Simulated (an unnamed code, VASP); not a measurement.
## Two plane-wave programs on Ta

```xyz
1
Lattice="-1.7258 1.7258 1.7258 1.7258 -1.7258 1.7258 1.7258 1.7258 -1.7258" Properties=species:S:1:pos:R:3 pbc="T T T"
Ta    0.0000    0.0000    0.0000
```

Change from the starting cell: strain +0.040 along x and y, +0.040 along z, atoms carried along.

Alike in both runs: task single point; functional PBE; k mesh 26 × 26 × 26; occupations gaussian, width 0.15 eV; no spin polarisation.

|  | VASP | unnamed code |
| --- | --- | --- |
| version | VASP 6.6.1 | unnamed code |
| potentials or method | VASP PAW PBE potentials, release 64 (Ta_pv) | scalar-relativistic, plane waves, PAW |
| plane-wave cutoff (eV) | 520 | 420 |
| valence electrons in the cell | 11 | 13 |

|  | VASP | unnamed code | unnamed code less VASP |
| --- | --- | --- | --- |
| gap on the k mesh at the Fermi level (eV) | none | none | - |
| pressure (GPa) | -18.3 | -18.2 | +0.02 |

A gap of «none» marks a metal or a gap that the smearing closes. VASP's potentials hold 11 valence electrons a cell and the unnamed code's 13, so a difference there can come from the potentials and not from the codes.

Spin-orbit coupling is off throughout.

Cost of the runs:

|  | VASP | unnamed code |
| --- | --- | --- |
| wall time | not given | 6.6 s |
| run on | 1 core | 2 threads |
| processor | Intel Xeon 8259CL | Intel Xeon at 2.5 GHz (Skylake/Cascade Lake) |
| launch command | `mpirun -np 1 vasp_std > vasp.out` | `dft run input.yaml --threads 2 --pin off --max-ram 5120MiB --backend cpu --events-out ev --progress --plain --runs-dir out` |

Each run was timed once on a host shared with other jobs, which can slow it. A time includes anything else that the run computed. The unnamed code was a development build. These times show the scale of the cost.
